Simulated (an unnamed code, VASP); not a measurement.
**Cu in VASP and in the unnamed code**

```
Cu
1.0
    -1.45117    1.45117    1.24554
     1.45117   -1.45117    1.24554
     1.45117    1.45117   -1.24554
Cu
1
Direct
  0.00000 0.00000 0.00000
```

Alike in both runs: task single point; functional LDA; k mesh 24 × 24 × 24; occupations gaussian, width 0.15 eV; no spin polarisation.

|  | VASP | unnamed code |
| --- | --- | --- |
| version | VASP 6.6.1 | unnamed code |
| potentials or method | VASP PAW LDA potentials, release 64 (Cu_sv_GW) | scalar-relativistic, plane waves, PAW |
| plane-wave cutoff (eV) | 820 | 520 |
| valence electrons in the cell | 19 | 19 |

|  | VASP | unnamed code | unnamed code less VASP |
| --- | --- | --- | --- |
| gap on the k mesh at the Fermi level (eV) | none | none | - |
| pressure (GPa) | 8.5 | 9.3 | +0.73 |
| traceless stress, the component that is largest in VASP (GPa) | 3.96 | 3.89 | -0.070 |

The unnamed code warns that its potentials were made for another functional, while VASP's fit it. LDA's correlation is that of Perdew and Zunger in VASP and of Perdew and Wang (1992) in the unnamed code. A gap of «none» marks a metal or a gap that the smearing closes.

Cost of the runs:

|  | VASP | unnamed code |
| --- | --- | --- |
| wall time | not given | 5.7 s |
| run on | 1 core | 1 thread |
| processor | Intel Xeon Platinum 8488C (Sapphire Rapids) | AMD EPYC 9R45 (Zen 5) |
| launch command | `mpirun -np 1 vasp_std > vasp.out` | `dft run input.yaml --threads 1 --pin off --max-ram 2048MiB --backend cpu --events-out ev --progress --plain --runs-dir out` |

Each run was timed once on a shared host, so it is rough. A run may also have computed things that aren't shown. The unnamed code was a development build. These times show the scale of the cost.
